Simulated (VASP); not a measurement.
Set up this calculation in VASP 6.6.1, as the native input.

* Task: single point
* Functional: PBE
* Potentials or basis: VASP PAW PBE potentials, release 64 (Pt)
* Cutoff: 520 eV
* k mesh: 12 × 12 × 1
* Occupations: fermi-dirac, width 0.08 eV
* Spin: no spin polarisation
* Dipole correction: yes
* Further INCAR settings: ALGO = Normal; EDIFF = 1e-06; NBANDS = 39

The structure of Pt lies in POSCAR:

```
Pt
1.0
    2.8080030017      0.0000000000      0.0000000000
    0.0000000000      2.8080030017      0.0000000000
    0.0000000000      0.0000000000     25.9278000000
Pt
6
Direct
    0.2500000000      0.2500000000      0.3107378669
    0.7500000000      0.7500000000      0.3854489703
    0.2500000000      0.2500000000      0.4616921291
    0.7500000000      0.7500000000      0.5383078709
    0.2500000000      0.2500000000      0.6145510297
    0.7500000000      0.7500000000      0.6892621332
```

The input as run:

INCAR

```
  PREC = Accurate
  ENCUT = 520
  EDIFF = 1E-6
  ISMEAR = -1
  SIGMA = 0.08
  LREAL = False
  LASPH = True
  NELM = 100
  ALGO = Normal
  ISIF = 2
  LWAVE = False
  LCHARG = False
  LDIPOL = True
  IDIPOL = 3
  DIPOL = 0.5 0.5 0.500
  GGA = PE
  NBANDS = 39
```

KPOINTS

```
Automatic mesh
0
Gamma
  12 12 1
```

Potentials or basis: VASP PAW PBE potentials, release 64 (Pt).

Command:

```console
$ cat potpaw_PBE.64/Pt/POTCAR > POTCAR
$ mpirun -np 1 vasp_std > vasp.out
```

It gave:

| Property | Result |
| --- | --- |
| Largest force | 0.018 eV/Å |
| Band gap on the k mesh | zero (bands 30 and 31 overlap by 1.41 eV) |

Caveat: spin-orbit coupling is left out, which moves the levels of the heavy elements.

Wall time 4 min on 1 thread of Intel(R) Xeon(R) 6975P-C (Granite Rapids), with other jobs on the host, peak memory 0.4 GiB.
